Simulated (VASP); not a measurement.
# Mo30Ru (a cell with a defect) in VASP: single point with PBE

Aim: the single point of Mo30Ru (a cell with a defect) with PBE.

Program: VASP 6.6.1. These are calculated values, not measurements. Logs are shortened: lines on timing, memory, paths and dates and some standing lists are left out, and cuts for length are marked.

**1. The cell of the first run**

The cell holds a defect, 31 atoms: a = 8.942 Å, b = 8.942 Å, c = 8.942 Å, α = 60.00°, β = 60.00°, γ = 60.00°.

**2. Single point, PBE**

The input, INCAR:

```
ALGO = Normal
EDIFF = 1E-6
ENCUT = 400
GGA = PE
GGA_COMPAT = F
ISIF = 2
ISMEAR = 1
LASPH = T
LCHARG = F
LREAL = Auto
LWAVE = F
NBANDS = 238
NELM = 120
PREC = Accurate
SIGMA = 0.1
```

The input, KPOINTS:

```
k-points
0
Gamma
  1 1 1
```

The input, POSCAR:

```
Mo30Ru
1.0
    0.0000000000      6.3226243300      6.3226243300
    6.3226243300      0.0000000000      6.3226243300
    6.3226243300      6.3226243300      0.0000000000
Mo Ru
30 1
Direct
   -0.0017187483     -0.0003691505     -0.0004411143
    0.1244272882      0.1257246926      0.1259366299
    0.2473584414      0.2486857384      0.2490534654
   -0.0034404227     -0.0019668257      0.5055597697
    0.1254939339      0.1268142718      0.6229854558
    0.2454577275      0.2470388748      0.7528448239
    0.3831363961      0.3845057642      0.8591817601
   -0.0032376588      0.5053571639     -0.0017640618
    0.1257802075      0.6226450908      0.1269308373
    0.2454732274      0.7526199172      0.2469419213
    0.3835641457      0.8591339160      0.3848025556
    0.0153819830      0.4913931839      0.4913506383
    0.1218597626      0.6294575310      0.6291185894
    0.2519415858      0.7491098241      0.7491147272
    0.3692375789      0.8781632769      0.8780327931
    0.5039886657     -0.0019113899     -0.0019194561
    0.6212693962      0.1271120911      0.1269387454
    0.7513396735      0.2468663989      0.2467586905
    0.8578386469      0.3848714352      0.3847475942
    0.4900801215      0.0168098711      0.4915076933
    0.6280228419      0.1232278654      0.6290257482
    0.7477372137      0.2531939929      0.7492535145
    0.8768187402      0.3705531719      0.8780425991
    0.4897428407      0.4912192846      0.0169943673
    0.6277542825      0.6290972375      0.1235079706
    0.7476019060      0.7491047630      0.2533628311
    0.8764941915      0.8778387281      0.3706474365
    0.6258403621      0.6271034452      0.6274052186
    0.7488387342      0.7501888065      0.7504317436
    0.8750588697      0.8764875486      0.8764858089
    0.4367638113      0.4381243223      0.4382351940
```

Potentials or basis: VASP PAW PBE potentials, release 64 (Mo_sv, Ru_pv).

Started as:

```sh
> cat potpaw_PBE.64/Mo_sv/POTCAR potpaw_PBE.64/Ru_pv/POTCAR > POTCAR
> mpirun -np 1 vasp_gam > vasp.out
```

OUTCAR:

```text
EDIFF = 1E-6
   ENCUT = 400
   GGA = PE
   ISIF = 2
   ISMEAR = 1
   LASPH = T
   LREAL = Auto
   NELM = 120
   PREC = Accurate

 ion  position               nearest neighbor table
   1  0.998  1.000  1.000-  30 2.70  23 2.71  15 2.71  27 2.71   5 2.75   9 2.75  17 2.75   2 2.76
                            18 3.13  10 3.13   6 3.13  22 3.17  14 3.17  26 3.17
   2  0.124  0.126  0.126-   3 2.69   6 2.72  18 2.72  10 2.72   1 2.76  16 2.77   4 2.77   8 2.77
                            15 3.13  23 3.13  27 3.14   7 3.27  19 3.28  11 3.28
   3  0.247  0.249  0.249-   2 2.69  17 2.73   5 2.73   9 2.73  19 2.85  11 2.85   7 2.85  24 3.07
                            12 3.07  20 3.07   8 3.17   4 3.17  16 3.17
   4  0.997  0.998  0.506-  21 2.69  13 2.69  30 2.71   5 2.74  27 2.74   2 2.77  19 2.83  11 2.83
                            29 3.13  22 3.15  14 3.16   3 3.17  18 3.19  10 3.19
   5  0.125  0.127  0.623-  12 2.66  20 2.66   6 2.70   3 2.73   4 2.74   1 2.75  14 2.76  22 2.76
                            15 3.15  23 3.15  30 3.17  11 3.20  19 3.20
   6  0.245  0.247  0.753-  31 2.66  23 2.69  15 2.69   5 2.70   2 2.72   7 2.79  13 2.79  21 2.79
                            20 3.11  12 3.11   1 3.13   8 3.19  16 3.19
   7  0.383  0.385  0.859-  14 2.66  22 2.66  24 2.72   6 2.79   8 2.82  16 2.82   3 2.85  28 3.07
                            13 3.11  21 3.11   9 3.20  17 3.20   2 3.27  31 3.35
   8  0.997  0.505  0.998-  25 2.69  13 2.69  30 2.71  23 2.74   9 2.74   2 2.77   7 2.82  19 2.82
                            29 3.13  26 3.15  14 3.15   3 3.17   6 3.19  18 3.19
   9  0.126  0.623  0.127-  24 2.66  12 2.66  10 2.70   3 2.73   8 2.74   1 2.75  14 2.76  26 2.76
[... 29 lines left out ...]
  24  0.490  0.491  0.017-   9 2.66  17 2.66   7 2.72  25 2.80  15 2.83  23 2.83  28 2.85   3 3.07
                            10 3.11  18 3.11  14 3.20  22 3.20  29 3.28  31 3.36
  25  0.628  0.629  0.124-  31 2.66  16 2.69   8 2.69  26 2.70  29 2.72  18 2.79  10 2.79  24 2.80
                            19 3.11  11 3.11  30 3.13  15 3.19  23 3.19
  26  0.748  0.749  0.253-  11 2.66  19 2.66  25 2.70  28 2.73  27 2.74  30 2.75  17 2.76   9 2.76
                             8 3.15  16 3.15   1 3.17  12 3.20  20 3.20
  27  0.876  0.878  0.371-  10 2.69  18 2.69   1 2.71  26 2.74   4 2.74  29 2.77  20 2.82  12 2.82
                             2 3.14   9 3.15  17 3.15  28 3.17  21 3.19  13 3.19
  28  0.626  0.627  0.627-  29 2.69  14 2.73  22 2.73  26 2.73  12 2.85  24 2.85  20 2.85  11 3.07
                            19 3.07   7 3.07  27 3.17  23 3.17  15 3.17
  29  0.749  0.750  0.750-  28 2.69  13 2.72  21 2.72  25 2.72  30 2.76  15 2.77  23 2.77  27 2.77
                            16 3.13   4 3.13   8 3.13  20 3.27  12 3.28  24 3.28
  30  0.875  0.876  0.876-   1 2.70   4 2.71  16 2.71   8 2.71  22 2.75  26 2.75  14 2.75  29 2.76
                            13 3.13  21 3.13  25 3.13   5 3.17  17 3.17   9 3.17
  31  0.437  0.438  0.438-  25 2.66  21 2.66   6 2.66  10 2.66  13 2.66  18 2.66   7 3.35  11 3.36
                            19 3.36  20 3.36  24 3.36  12 3.36

  LATTYP: Found a face centered cubic cell.
 ALAT       =    12.6452486600

  Lattice vectors:

 A1 = (   0.0000000000,   6.3226243300,   6.3226243300)
 A2 = (   6.3226243300,   0.0000000000,   6.3226243300)
 A3 = (   6.3226243300,   6.3226243300,   0.0000000000)

Analysis of symmetry for initial positions (statically):
=====================================================================
 Subroutine PRICEL returns:
 Original cell was already a primitive cell.

 Routine SETGRP: Setting up the symmetry group for a
 face centered cubic supercell.

 Subroutine GETGRP returns: Found  1 space group operations
 (whereof  1 operations were pure point group operations)
 out of a pool of 48 trial point group operations.

The static configuration has the point symmetry C_1 .

Analysis of symmetry for dynamics (positions and initial velocities):
=====================================================================
 Subroutine PRICEL returns:
 Original cell was already a primitive cell.

 Routine SETGRP: Setting up the symmetry group for a
 face centered cubic supercell.

 Subroutine GETGRP returns: Found  1 space group operations
 (whereof  1 operations were pure point group operations)
 out of a pool of 48 trial point group operations.

The dynamic configuration has the point symmetry C_1 .

 Subroutine INISYM returns: Found  1 space group operations
 (whereof  1 operations are pure point group operations),
 and found     1 'primitive' translations

----------------------------------------------------------------------------------------

                                     Primitive cell

  volume of cell :     505.5011

  direct lattice vectors                    reciprocal lattice vectors
     0.000000000  6.322624330  6.322624330    -0.079081086  0.079081086  0.079081086
     6.322624330  0.000000000  6.322624330     0.079081086 -0.079081086  0.079081086
     6.322624330  6.322624330  0.000000000     0.079081086  0.079081086 -0.079081086

  length of vectors
     8.941541077  8.941541077  8.941541077     0.136972459  0.136972459  0.136972459

  position of ions in fractional coordinates (direct lattice)
     0.998281252  0.999630850  0.999558886
     0.124427288  0.125724693  0.125936630
     0.247358441  0.248685738  0.249053465
     0.996559577  0.998033174  0.505559770
     0.125493934  0.126814272  0.622985456
     0.245457728  0.247038875  0.752844824
[... 23 lines left out ...]
     0.875058870  0.876487549  0.876485809
     0.436763811  0.438124322  0.438235194

  ion indices of the primitive-cell ions
   primitive index   ion index
                 1           1
                 2           2
                 3           3
                 4           4
                 5           5
                 6           6
[... 23 lines left out ...]
                30          30
                31          31

----------------------------------------------------------------------------------------

 KPOINTS: k-points

Automatic generation of k-mesh.
 Grid dimensions read from file:
 generate k-points for:    1    1    1

 Generating k-lattice:

  Cartesian coordinates                     Fractional coordinates (reciprocal lattice)
    -0.079081086  0.079081086  0.079081086     1.000000000  0.000000000  0.000000000
     0.079081086 -0.079081086  0.079081086     0.000000000  1.000000000  0.000000000
     0.079081086  0.079081086 -0.079081086     0.000000000  0.000000000  1.000000000

  Length of vectors
     0.136972459  0.136972459  0.136972459

  Shift w.r.t. Gamma in fractional coordinates (k-lattice)
     0.000000000  0.000000000  0.000000000

 Subroutine IBZKPT returns following result:
 ===========================================

 Found      1 irreducible k-points:

 Following reciprocal coordinates:
            Coordinates               Weight
  0.000000  0.000000  0.000000      1.000000
   k-points           NKPTS =      1   k-points in BZ     NKDIM =      1   number of bands    NBANDS=    238
   number of dos      NEDOS =    301   number of ions     NIONS =     31
   total plane-waves  NPLWV = 216000
   dimension x,y,z NGX =    60 NGY =   60 NGZ =   60
   dimension x,y,z NGXF=   120 NGYF=  120 NGZF=  120
   ions per type =              30   1
   NGX,Y,Z   is equivalent  to a cutoff of  11.16, 11.16, 11.16 a.u.
   NGXF,Y,Z  is equivalent  to a cutoff of  22.31, 22.31, 22.31 a.u.
 SYSTEM =  unknown system
   PREC   = accura    normal or accurate (medium, high low for compatibility)
   ISTART =      0    job   : 0-new  1-cont  2-samecut
   ICHARG =      2    charge: 1-file 2-atom 10-const
   ISPIN  =      1    spin polarized calculation?
   LNONCOLLINEAR =      F non collinear calculations
   LSORBIT =      F    spin-orbit coupling
   LASPH  =      T    aspherical Exc in radial PAW
   ENCUT  =  400.0 eV  29.40 Ry    5.42 a.u.  14.58 14.58 14.58*2*pi/ulx,y,z
   NELM   =    120;   NELMIN=  2; NELMDL= -5     # of ELM steps
   EDIFF  = 0.1E-05   stopping-criterion for ELM
   LREAL  =      T    real-space projection
   EDIFFG = 0.1E-04   stopping-criterion for IOM
   NSW    =      0    number of steps for IOM
   IBRION =     -1    ionic relax: 0-MD 1-quasi-New 2-CG
   NFREE  =      0    steps in history (QN), initial steepest desc. (CG)
   ISIF   =      2    stress and relaxation
   ISYM   =      2    0-nonsym 1-usesym 2-fastsym
   POTIM  = 0.5000    time-step for ionic-motion
   TEBEG  =    0.0;   TEEND  =   0.0 temperature during run
   PSTRESS=    0.0 pullay stress
   NELECT =     434.0000    total number of electrons
   NUPDOWN=      -1.0000    fix difference up-down
   EMIN   =  10.00;   EMAX   =-10.00  energy-range for DOS
   EFERMI =   0.00;   METHOD = LEGACY
   ISMEAR =     1;   SIGMA  =   0.10  broadening in eV -4-tet -1-fermi 0-gaus
   EFERMI_NEDOS =   21; number of points for ismear=-14 and -15
   IALGO  =     38    algorithm
   IMIX   =      4    mixing-type and parameters
     AMIX     =   0.40;   BMIX     =  1.00
     AMIX_MAG =   1.60;   BMIX_MAG =  1.00
  volume/ion in A,a.u.               =      16.31       110.04
  Fermi-wavevector in a.u.,A,eV,Ry     =   1.555956  2.940331 32.939700  2.421000
  Thomas-Fermi vector in A             =   2.659822
   LORBIT       =      0    0 simple, 1 ext, 2 COOP (PROOUT), +10 PAW based schemes
   GGA     = PE    functional components
   LHFCALC =     F    Hartree Fock is set to
   AEXX    =    0.0000 exact exchange contribution
   IVDW    =     0    specifies the selected vdW correction
   LEPSILON=     F    determine dielectric tensor
   LRPA    =     F    only Hartree local field effects (RPA)
 non-spin polarized calculation
 Methfessel and Paxton  Order N= 1 SIGMA  =   0.10
  energy-cutoff  :      400.00
  volume of cell :      505.50
 maximum number of plane-waves:      4629
 NGX is ok and might be reduce to    60
   NGX = 29   NGY = 29   NGZ = 29

 number of electron     433.9999979 magnetization

 Free energy of the ion-electron system (eV)
  ---------------------------------------------------
  ext. energy  EPLUGINS =         0.00000000
  ---------------------------------------------------
  free energy    TOTEN  =      -345.03216878 eV

  energy without entropy =     -345.06042043  energy(sigma->0) =     -345.04158600

 E-fermi :  11.8613     XC(G=0): -13.0945

 val. band max:       11.7174337926   @ k =   0.0000   0.0000   0.0000
 cond. band min:      11.9532748918   @ k =   0.0000   0.0000   0.0000
 fundamental gap:      0.2358410993
 Fermi energy:        11.8612638822

 k-point     1 :       0.0000    0.0000    0.0000
  band No.  band energies     occupation
      1     -49.3230      2.00000
      2     -49.1935      2.00000
      3     -49.1778      2.00000
      4     -49.1649      2.00000
      5     -49.1624      2.00000
      6     -49.1590      2.00000
[... 221 lines left out ...]
    228      13.2342     -0.00000
    229      13.2353     -0.00000
 [bands above 229 left out]

------------------------ aborting loop because EDIFF is reached ----------------------------------------

  FORCE on cell =-STRESS in cart. coord.  units (eV):
  Direction    XX          YY          ZZ          XY          YZ          ZX
  --------------------------------------------------------------------------------------
  -------------------------------------------------------------------------------------
  Total      -39.6987579    -39.7116912    -39.7256838     -0.8681203     -0.8842605     -0.8775649
  in kB     -125.8245457   -125.8655376   -125.9098868     -2.7514926     -2.8026487     -2.7814273
  external PRESSURE =    -125.8666567 kB  Pullay stress =       0.0000000 kB

 VOLUME and BASIS-vectors are now :
 -----------------------------------------------------------------------------
  energy-cutoff  :      400.00
  volume of cell :      505.50
      direct lattice vectors                 reciprocal lattice vectors
     0.000000000  6.322624330  6.322624330    -0.079081086  0.079081086  0.079081086
     6.322624330  0.000000000  6.322624330     0.079081086 -0.079081086  0.079081086
     6.322624330  6.322624330  0.000000000     0.079081086  0.079081086 -0.079081086

 POSITION                                       TOTAL-FORCE (eV/Angst)
 -----------------------------------------------------------------------------------
     12.64013     12.63159     12.63205         0.016388      0.019952      0.008038
      1.59116      1.58296      1.58162        -0.005451     -0.012155     -0.011297
      3.14702      3.13863      3.13630         0.007317      0.011271      0.017650
      9.50665      9.49734     12.61106        -0.003961      0.000248      0.022554
      4.74070      4.73235      1.59525         0.003578     -0.001860      0.003503
      6.32189      6.31189      3.11387        -0.013383     -0.003990     -0.002126
[... 23 lines left out ...]
     11.08339     11.07436     11.07437        -0.010703     -0.008863     -0.022714
      5.54089      5.53229      5.53159        -0.001579     -0.004709      0.007059
 -----------------------------------------------------------------------------------
    total drift:                               -0.001343     -0.000277     -0.000036

  FREE ENERGIE OF THE ION-ELECTRON SYSTEM (eV)
  ---------------------------------------------------
  free  energy   TOTEN  =      -345.0321687803 eV

  energy  without entropy=     -345.0604204350  energy(sigma->0) =     -345.04158600
```

It took 8.7 min on 1 thread of Intel Xeon 8259CL, shared host; peak memory 0.48 GiB.

What came out:

* Free energy: -345.0322 eV
* Pressure: -12.6 GPa
* Largest force: 0.027 eV/Å

Forces in eV/Å, atoms in the order of the input:
```
Mo   0.016  0.020  0.008
Mo  -0.005 -0.012 -0.011
Mo   0.007  0.011  0.018
Mo  -0.004  0.000  0.023
Mo   0.004 -0.002  0.004
Mo  -0.013 -0.004 -0.002
Mo   0.006  0.003  0.014
Mo  -0.008  0.007 -0.001
Mo   0.009 -0.019 -0.009
Mo   0.001  0.013  0.003
Mo  -0.007 -0.012 -0.016
Mo   0.000  0.008  0.007
Mo  -0.013  0.009 -0.009
Mo   0.009 -0.003 -0.003
Mo  -0.022  0.002 -0.003
Mo   0.015 -0.003  0.000
Mo  -0.014  0.008 -0.004
Mo   0.016  0.006 -0.002
Mo  -0.008 -0.009 -0.015
Mo  -0.001 -0.008  0.003
Mo   0.013 -0.004 -0.006
Mo  -0.007  0.002  0.002
Mo   0.004 -0.024 -0.005
Mo   0.008  0.013  0.011
Mo  -0.003 -0.004 -0.011
Mo  -0.001  0.008  0.020
Mo   0.010  0.007 -0.005
Mo  -0.004 -0.010 -0.011
Mo   0.007  0.010  0.019
Mo  -0.011 -0.009 -0.023
Ru  -0.002 -0.005  0.007
```

Levels at points of the mesh, in eV from the Fermi level:
```tsv
k point	band 213	band 214	band 215	band 216	band 217	band 218	band 219	band 220	band 221	band 222
(0.00, 0.00, 0.00)	-0.59	-0.35	-0.35	-0.29	-0.14	0.09	0.09	0.55	0.55	0.63
```

Caveat: the k points lie up to 0.86 Å⁻¹ apart.
